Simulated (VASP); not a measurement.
Write the native input for VASP 6.6.1 that does the following.

* Task: single point
* Functional: PBE
* Potentials or basis: VASP PAW PBE potentials, release 64 (Al, Zn, O)
* Cutoff: 520 eV
* k mesh: 2 × 2 × 2, shifted
* Occupations: gaussian, width 0.02 eV
* Spin: collinear spin
* Dipole correction: no
* Further INCAR settings: LREAL = Auto; ALGO = Normal; EDIFF = 1e-06; NBANDS = 186

The structure of AlZn17O18 (a cell with a defect) lies in POSCAR:

```
AlZn17O18
1.0
   -0.0000000001     -5.6800656690     -5.2931776513
   -4.9190811645      2.8400328345     -5.2931776513
    4.9190811645      2.8400328344     -5.2931776513
Al Zn O
1 17 18
Direct
    0.3885669763      0.0552336429      0.0552336429
    0.0537734092      0.3884805331      0.0557680990
    0.3891014324      0.7204400758      0.3884805331
    0.3891014324      0.3884805331      0.7204400758
    0.0537734092      0.0557680990      0.3884805331
    0.7218138665      0.7204400758      0.0557680990
    0.7227029618      0.3893696285      0.3893696285
    0.0539912656      0.7206579322      0.7206579322
    0.7218138665      0.0557680990      0.7204400758
    0.4451884077      0.4432926506      0.1118550743
    0.1113567360      0.7780234026      0.1123271536
    0.4451884077      0.1118550743      0.4432926506
    0.4456604869      0.7780234026      0.7780234026
    0.1105982426      0.4441464126      0.4441464126
    0.7766259839      0.1118550743      0.1118550743
    0.7774797459      0.7772649093      0.4441464126
    0.1113567360      0.1123271536      0.7780234026
    0.7774797459      0.4441464126      0.7772649093
    0.2743048740      0.9409715407      0.9409715407
    0.9285767727      0.2608275006      0.9296591638
    0.2629924971      0.5952434394      0.2608275006
    0.2629924971      0.2608275006      0.5952434394
    0.9285767727      0.9296591638      0.2608275006
    0.5941608339      0.5952434394      0.9296591638
    0.5957216579      0.2623883246      0.2623883246
    0.9285540925      0.5952207592      0.5952207592
    0.5941608339      0.9296591638      0.5952434394
    0.3240936852      0.2936597934      0.9907603519
    0.9861602252      0.6528268918      0.9847869936
    0.3240936852      0.9907603519      0.2936597934
    0.3181203269      0.6528268918      0.6528268918
    0.9856100468      0.3173140340      0.3173140340
    0.6269931267      0.9907603519      0.9907603519
    0.6506473673      0.6522767135      0.3173140340
    0.9861602252      0.9847869936      0.6528268918
    0.6506473673      0.3173140340      0.6522767135
```

These files were run (other wordings do the same):

INCAR

```
SYSTEM = AlZn17O18
PREC     = Accurate       ! precision mode
ENCUT    = 520            ! plane-wave cutoff, eV
EDIFF    = 1E-6           ! SCF threshold, eV
ISMEAR   = 0              ! smearing method
SIGMA    = 0.02           ! smearing width, eV
LREAL    = Auto         
LASPH    = .True.         ! aspherical terms in the spheres
NELM     = 150            ! most SCF steps
ALGO     = Normal         ! electronic algorithm
ISIF     = 2              ! what is computed and relaxed
LWAVE    = .False.        ! write WAVECAR
LCHARG   = .False.        ! write CHGCAR
ISPIN    = 2              ! spin polarisation
MAGMOM   = 0.2 0 0 0 0 0 0 0 0 0 0 0 0 0 0 0 0 0 0.2 0 0 0 0 0 0 0 0 0.2 0 0.2 0 0 0.2 0 0 0 ! initial moments
LORBIT   = 11             ! projections on sites
GGA      = PE             ! functional
NBANDS   = 186            ! bands
LUSENCCL = .False.
```

KPOINTS

```
Automatic mesh
0
Gamma
  2 2 2
  0.5 0.5 0.5
```

Potentials or basis: VASP PAW PBE potentials, release 64 (Al, Zn, O).

Launch:

```bash
$ cat potpaw_PBE.64/Al/POTCAR potpaw_PBE.64/Zn/POTCAR potpaw_PBE.64/O/POTCAR > POTCAR
$ mpirun -np 1 vasp_std > vasp.out
```

Results of the run:

```yaml
Pressure: 0.6 GPa
Largest_force: 0.047 eV/Å
Net_moment: 0.48 μB per cell
Valence_electrons_inside_the_program's_atomic_spheres: Al 0.76; Zn 10.77, 10.79, 10.80, 10.78 (each value once); O 5.04, 4.99, 5.00, 5.03, 4.98 (each value once)
```

Caveat: the k points lie up to 0.42 Å⁻¹ apart.

It took 3.1 min on 1 × NVIDIA H100 80GB with 1 thread of AMD EPYC 7R13 Processor (Zen 3), on a shared host, peak memory 1.6 GiB.
